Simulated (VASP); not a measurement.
Set up this calculation in VASP 6.6.1, as the native input.

- Task: single point
- Functional: PBEsol
- Potentials or basis: VASP PAW PBE potentials, release 64 (Ga_d, Mn_pv)
- Cutoff: 520 eV
- k mesh: 6 × 6 × 6
- Occupations: gaussian, width 0.1 eV
- Spin: collinear spin, ferromagnetic start
- Starting moments: [0.0, 0.0, 0.0, 3.19] μB
- Dipole correction: no
- Further INCAR settings: ALGO = Normal; EDIFF = 1e-06; NBANDS = 38

The structure of MnGa3 lies in POSCAR:

```
MnGa3
1.0
    0.0000000000      3.1491400868      3.1491400868
    3.1491400868      0.0000000000      3.1491400868
    3.1491400868      3.1491400868      0.0000000000
Ga Mn
3 1
Direct
    0.2500000000      0.2500000000      0.2500000000
    0.7500000000      0.7500000000      0.7500000000
    0.5000000000      0.5000000000      0.5000000000
    0.0000000000      0.0000000000      0.0000000000
```

One way to write it, as run:

INCAR

```
  ALGO = Normal
  EDIFF = 1E-6
  ENCUT = 520
  GGA = PS
  ISIF = 2
  ISMEAR = 0
  ISPIN = 2
  LASPH = True
  LCHARG = False
  LMAXMIX = 4
  LORBIT = 11
  LREAL = False
  LWAVE = False
  MAGMOM = 0 0 0 3.19
  NBANDS = 38
  NELM = 150
  PREC = Accurate
  SIGMA = 0.1
```

KPOINTS

```
k-points
0
Gamma
  6 6 6
```

Potentials or basis: VASP PAW PBE potentials, release 64 (Ga_d, Mn_pv).

The run is started by

```console
$ cat potpaw_PBE.64/Ga_d/POTCAR potpaw_PBE.64/Mn_pv/POTCAR > POTCAR
$ mpirun -np 1 vasp_std > vasp.out
```

Results of the run:

| Property | Result |
| --- | --- |
| Pressure | 0.2 GPa |
| Net moment | 3.12 μB per cell |
| Site moments | Ga -0.05, -0.03 (each value once); Mn +3.16 μB |
| Valence electrons inside the program's atomic spheres | Ga 11.66, 11.63 (each value once); Mn 11.57 |

Caveat: the PAW data sets were made with another functional, which shifts forces and pressure a little.

Run time: 120 s on 1 thread of Oxide Virtual Turin-like Processor, on a shared host, peak memory 0.23 GiB.
